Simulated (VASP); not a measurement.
# Mn (Fmmm) in VASP: single point with PBEsol

Aim: the single point of Mn with PBEsol.

Program: VASP 6.6.1. These are calculated values, not measurements. Logs are shortened: lines on timing, memory, paths and dates and some standing lists are left out, and cuts for length are marked.

### 1 The cell of the first run

It takes space group Fmmm (No. 69, orthorhombic). The conventional cell has a = 2.555 Å, b = 4.194 Å, c = 8.158 Å, α = 90.00°, β = 90.00°, γ = 90.00°. Within 2.6 Å of Mn (site symmetry mm2) lie 9 Mn at 1.91 to 2.55 Å.

### 2 Single point, PBEsol

INCAR reads:

```
PREC = Accurate ; ENCUT = 520
EDIFF = 1E-6 ; ISMEAR = 0
SIGMA = 0.1 ; LREAL = F
LASPH = T ; NELM = 80
ALGO = Fast ; ISIF = 2
LWAVE = F ; LCHARG = F
GGA = PS ; NBANDS = 20
```

KPOINTS reads:

```
regular mesh
0
Gamma
  26 26 26
```

POSCAR reads:

```
Mn
1.0
    0.0000000000      2.0969531273      4.0789007025
    1.2774780038      0.0000000000      4.0789007025
    1.2774780038      2.0969531273      0.0000000000
Mn
2
Direct
    0.1170220311      0.1170220311      0.8829779689
    0.8829779689      0.8829779689      0.1170220311
```

Potentials or basis: VASP PAW PBE potentials, release 64 (Mn_pv).

Run with:

```console
cat potpaw_PBE.64/Mn_pv/POTCAR > POTCAR
mpirun -np 1 vasp_std > vasp.out
```

OUTCAR:

```text
PREC = Accurate
   ENCUT = 520
   EDIFF = 1E-6
   ISMEAR = 0
   LREAL = F
   LASPH = T
   NELM = 80
   ISIF = 2
   GGA = PS

 ion  position               nearest neighbor table
   1  0.117  0.117  0.883-   2 1.91   2 2.52   2 2.52   2 3.02   2 3.02   2 3.11   2 3.11   2 3.11
                             2 3.11
   2  0.883  0.883  0.117-   1 1.91   1 2.52   1 2.52   1 3.02   1 3.02   1 3.11   1 3.11   1 3.11
                             1 3.11

  LATTYP: Found a face centered orthorhombic cell.
 ALAT       =     2.5549560076
 B/A-ratio  =     1.6414788521
 C/A-ratio  =     3.1929322387

  Lattice vectors:

 A1 = (   0.0000000000,   2.0969531273,   4.0789007025)
 A2 = (   1.2774780038,   0.0000000000,   4.0789007025)
 A3 = (   1.2774780038,   2.0969531273,   0.0000000000)

Analysis of symmetry for initial positions (statically):
=====================================================================
 Subroutine PRICEL returns:
 Original cell was already a primitive cell.

 Routine SETGRP: Setting up the symmetry group for a
 face centered orthorhombic supercell.

 Subroutine GETGRP returns: Found  8 space group operations
 (whereof  8 operations were pure point group operations)
 out of a pool of  8 trial point group operations.

The static configuration has the point symmetry D_2h.

Analysis of symmetry for dynamics (positions and initial velocities):
=====================================================================
 Subroutine PRICEL returns:
 Original cell was already a primitive cell.

 Routine SETGRP: Setting up the symmetry group for a
 face centered orthorhombic supercell.

 Subroutine GETGRP returns: Found  8 space group operations
 (whereof  8 operations were pure point group operations)
 out of a pool of  8 trial point group operations.

The dynamic configuration has the point symmetry D_2h.

 Subroutine INISYM returns: Found  8 space group operations
 (whereof  8 operations are pure point group operations),
 and found     1 'primitive' translations

----------------------------------------------------------------------------------------

                                     Primitive cell

  volume of cell :      21.8532

  direct lattice vectors                    reciprocal lattice vectors
     0.000000000  2.096953127  4.078900703    -0.391396172  0.238441190  0.122582048
     1.277478004  0.000000000  4.078900703     0.391396172 -0.238441190  0.122582048
     1.277478004  2.096953127  0.000000000     0.391396172  0.238441190 -0.122582048

  length of vectors
     4.586354038  4.274269644  2.455435291     0.474417035  0.474417035  0.474417035

  position of ions in fractional coordinates (direct lattice)
     0.117022031  0.117022031  0.882977969
     0.882977969  0.882977969  0.117022031

  ion indices of the primitive-cell ions
   primitive index   ion index
                 1           1
                 2           2

----------------------------------------------------------------------------------------

 KPOINTS: regular mesh

Automatic generation of k-mesh.
 Grid dimensions read from file:
 generate k-points for:   26   26   26

 Generating k-lattice:

  Cartesian coordinates                     Fractional coordinates (reciprocal lattice)
    -0.015053699  0.009170815  0.004714694     0.038461538  0.000000000  0.000000000
     0.015053699 -0.009170815  0.004714694     0.000000000  0.038461538  0.000000000
     0.015053699  0.009170815 -0.004714694     0.000000000  0.000000000  0.038461538

  Length of vectors
     0.018246809  0.018246809  0.018246809

  Shift w.r.t. Gamma in fractional coordinates (k-lattice)
     0.000000000  0.000000000  0.000000000

 Subroutine IBZKPT returns following result:
 ===========================================

 Found   2471 irreducible k-points:

 Following reciprocal coordinates:
            Coordinates               Weight
  0.000000  0.000000  0.000000      1.000000
  0.038462 -0.000000  0.000000      8.000000
  0.076923 -0.000000  0.000000      8.000000
  0.115385 -0.000000  0.000000      8.000000
  0.153846  0.000000  0.000000      8.000000
  0.192308 -0.000000  0.000000      8.000000
[... 16 lines left out ...]
  0.346154  0.038462  0.000000      8.000000
  0.384615  0.038462  0.000000      8.000000
 [... further k-points ...]
   k-points           NKPTS =   2471   k-points in BZ     NKDIM =   2471   number of bands    NBANDS=     20
   number of dos      NEDOS =    301   number of ions     NIONS =      2
   total plane-waves  NPLWV =  20736
   dimension x,y,z NGX =    36 NGY =   32 NGZ =   18
   dimension x,y,z NGXF=    72 NGYF=   64 NGZF=   36
   ions per type =               2
   NGX,Y,Z   is equivalent  to a cutoff of  13.05, 12.45, 12.19 a.u.
   NGXF,Y,Z  is equivalent  to a cutoff of  26.10, 24.89, 24.37 a.u.
 SYSTEM =  unknown system
   PREC   = accura    normal or accurate (medium, high low for compatibility)
   ISTART =      0    job   : 0-new  1-cont  2-samecut
   ICHARG =      2    charge: 1-file 2-atom 10-const
   ISPIN  =      1    spin polarized calculation?
   LNONCOLLINEAR =      F non collinear calculations
   LSORBIT =      F    spin-orbit coupling
   LASPH  =      T    aspherical Exc in radial PAW
   ENCUT  =  520.0 eV  38.22 Ry    6.18 a.u.   8.53  7.95  4.57*2*pi/ulx,y,z
   NELM   =     80;   NELMIN=  2; NELMDL= -5     # of ELM steps
   EDIFF  = 0.1E-05   stopping-criterion for ELM
   LREAL  =      F    real-space projection
   EDIFFG = 0.1E-04   stopping-criterion for IOM
   NSW    =      0    number of steps for IOM
   IBRION =     -1    ionic relax: 0-MD 1-quasi-New 2-CG
   NFREE  =      0    steps in history (QN), initial steepest desc. (CG)
   ISIF   =      2    stress and relaxation
   ISYM   =      2    0-nonsym 1-usesym 2-fastsym
   POTIM  = 0.5000    time-step for ionic-motion
   TEBEG  =    0.0;   TEEND  =   0.0 temperature during run
   PSTRESS=    0.0 pullay stress
   NELECT =      26.0000    total number of electrons
   NUPDOWN=      -1.0000    fix difference up-down
   EMIN   =  10.00;   EMAX   =-10.00  energy-range for DOS
   EFERMI =   0.00;   METHOD = LEGACY
   ISMEAR =     0;   SIGMA  =   0.10  broadening in eV -4-tet -1-fermi 0-gaus
   EFERMI_NEDOS =   21; number of points for ismear=-14 and -15
   IALGO  =     68    algorithm
   IMIX   =      4    mixing-type and parameters
     AMIX     =   0.40;   BMIX     =  1.00
     AMIX_MAG =   1.60;   BMIX_MAG =  1.00
  volume/ion in A,a.u.               =      10.93        73.74
  Fermi-wavevector in a.u.,A,eV,Ry     =   1.734713  3.278131 40.943027  3.009228
  Thomas-Fermi vector in A             =   2.808456
   LORBIT       =      0    0 simple, 1 ext, 2 COOP (PROOUT), +10 PAW based schemes
   GGA     = PS    functional components
   LHFCALC =     F    Hartree Fock is set to
   AEXX    =    0.0000 exact exchange contribution
   IVDW    =     0    specifies the selected vdW correction
   LEPSILON=     F    determine dielectric tensor
   LRPA    =     F    only Hartree local field effects (RPA)
 non-spin polarized calculation
 RMM-DIIS sequential band-by-band and
 Gauss-broadening in eV      SIGMA  =   0.10
  energy-cutoff  :      520.00
  volume of cell :       21.85
 maximum number of plane-waves:       607
 NGX is ok and might be reduce to    36
   NGX = 17   NGY = 15   NGZ =  9

 number of electron      26.0000011 magnetization

 Free energy of the ion-electron system (eV)
  ---------------------------------------------------
  ext. energy  EPLUGINS =         0.00000000
  ---------------------------------------------------
  free energy    TOTEN  =       -18.66658135 eV

  energy without entropy =      -18.65392394  energy(sigma->0) =      -18.66025265

 E-fermi :  10.2934     XC(G=0): -14.0010

 val. band max:       10.2923434799   @ k =   0.1538  -0.4615   0.1154
 cond. band min:      10.2939501564   @ k =  -0.3846   0.2308   0.2692
 fundamental gap:      0.0016066766
 Fermi energy:        10.2933702966

 k-point     1 :       0.0000    0.0000    0.0000
  band No.  band energies     occupation
      1     -38.8160      2.00000
      2     -37.3617      2.00000
      3     -37.3321      2.00000
      4     -37.1993      2.00000
      5     -37.1032      2.00000
      6     -36.7802      2.00000
[... 12 lines left out ...]
     19      19.4671      0.00000
     20      30.7452      0.00000

 k-point     2 :       0.0385   -0.0000    0.0000
  band No.  band energies     occupation
      1     -38.8129      2.00000
      2     -37.3686      2.00000
      3     -37.3360      2.00000
      4     -37.2044      2.00000
      5     -37.1071      2.00000
      6     -36.7812      2.00000
[... 12 lines left out ...]
     19      19.4767      0.00000
     20      30.6736      0.00000

 k-point     3 :       0.0769   -0.0000    0.0000
  band No.  band energies     occupation
      1     -38.8038      2.00000
      2     -37.3918      2.00000
      3     -37.3445      2.00000
      4     -37.2206      2.00000
      5     -37.1174      2.00000
      6     -36.7839      2.00000
[... 12 lines left out ...]
     19      19.5088      0.00000
     20      30.4103      0.00000

 k-point     4 :       0.1154   -0.0000    0.0000
  band No.  band energies     occupation
      1     -38.7891      2.00000
      2     -37.4321      2.00000
      3     -37.3548      2.00000
      4     -37.2489      2.00000
      5     -37.1313      2.00000
      6     -36.7884      2.00000
[... 12 lines left out ...]
     19      19.5732      0.00000
     20      29.9008      0.00000

 k-point     5 :       0.1538    0.0000    0.0000
  band No.  band energies     occupation
      1     -38.7697      2.00000
      2     -37.4867      2.00000
      3     -37.3670      2.00000
      4     -37.2892      2.00000
      5     -37.1462      2.00000
      6     -36.7945      2.00000
[... 12 lines left out ...]
     19      19.6857      0.00000
     20      28.7957      0.00000
[... 353 lines left out ...]
      6     -36.8280      2.00000
[... 12 lines left out ...]
     19      20.6298      0.00000
     20      25.7884      0.00000

 k-point    22 :       0.3077    0.0385    0.0000
  band No.  band energies     occupation
      1     -38.6792      2.00000
      2     -37.6991      2.00000
      3     -37.4545      2.00000
      4     -37.4076      2.00000
      5     -37.1880      2.00000
      6     -36.8366      2.00000
[... 12 lines left out ...]
     19      21.0261      0.00000
     20      24.3875      0.00000

 k-point    23 :       0.3462    0.0385    0.0000
  band No.  band energies     occupation
      1     -38.6544      2.00000
      2     -37.7692      2.00000
      3     -37.5109      2.00000
      4     -37.4234      2.00000
      5     -37.2002      2.00000
      6     -36.8444      2.00000
[... 12 lines left out ...]
     19      21.2380      0.00000
     20      23.3007      0.00000

 k-point    24 :       0.3846    0.0385    0.0000
  band No.  band energies     occupation
      1     -38.6326      2.00000
      2     -37.8326      2.00000
      3     -37.5632      2.00000
      4     -37.4371      2.00000
      5     -37.2111      2.00000
      6     -36.8507      2.00000
[... 12 lines left out ...]
     19      20.6670      0.00000
     20      23.1375      0.00000

 [... further k-points ...]

------------------------ aborting loop because EDIFF is reached ----------------------------------------

  FORCE on cell =-STRESS in cart. coord.  units (eV):
  Direction    XX          YY          ZZ          XY          YZ          ZX
  --------------------------------------------------------------------------------------
  -------------------------------------------------------------------------------------
  Total       -0.0426002     -0.0146694      1.3102039      0.0000000      0.0000000      0.0000000
  in kB       -3.1232490     -1.0754910     96.0581414      0.0000000      0.0000000      0.0000000
  external PRESSURE =      30.6198005 kB  Pullay stress =       0.0000000 kB

 VOLUME and BASIS-vectors are now :
 -----------------------------------------------------------------------------
  energy-cutoff  :      520.00
  volume of cell :       21.85
      direct lattice vectors                 reciprocal lattice vectors
     0.000000000  2.096953127  4.078900703    -0.391396172  0.238441190  0.122582048
     1.277478004  0.000000000  4.078900703     0.391396172 -0.238441190  0.122582048
     1.277478004  2.096953127  0.000000000     0.391396172  0.238441190 -0.122582048

 POSITION                                       TOTAL-FORCE (eV/Angst)
 -----------------------------------------------------------------------------------
      1.27748      2.09695      0.95464         0.000000      0.000000      0.741531
      1.27748      2.09695      7.20316         0.000000      0.000000     -0.741531
 -----------------------------------------------------------------------------------
    total drift:                               -0.000000     -0.000000     -0.000000

  FREE ENERGIE OF THE ION-ELECTRON SYSTEM (eV)
  ---------------------------------------------------
  free  energy   TOTEN  =       -18.6665813507 eV

  energy  without entropy=      -18.6539239404  energy(sigma->0) =      -18.66025265
```

It took 7 min on 1 thread of Intel Xeon 6975P-C (Granite Rapids), shared host; peak memory 0.89 GiB.

What came out:

```yaml
Free_energy: -18.6666 eV
Pressure: 3.1 GPa
Largest_force: 0.742 eV/Å
Band_gap_on_the_k_mesh: zero (bands 13 and 14 overlap by 2.36 eV)
```

Forces on the atoms (eV/Å):
```
Mn   0.000  0.000  0.742
Mn   0.000  0.000 -0.742
```

Stress tensor (GPa, compression positive):
```
-0.31  0.00  0.00
 0.00 -0.11  0.00
 0.00  0.00  9.61
```

Caveat: atoms lie so close that the PAW spheres overlap strongly, which falsifies energies and pressures; the stress differs along the axes, from -0 to 10 GPa; the PAW data sets were made with another functional, which shifts forces and pressure a little; the run has no spin polarisation.
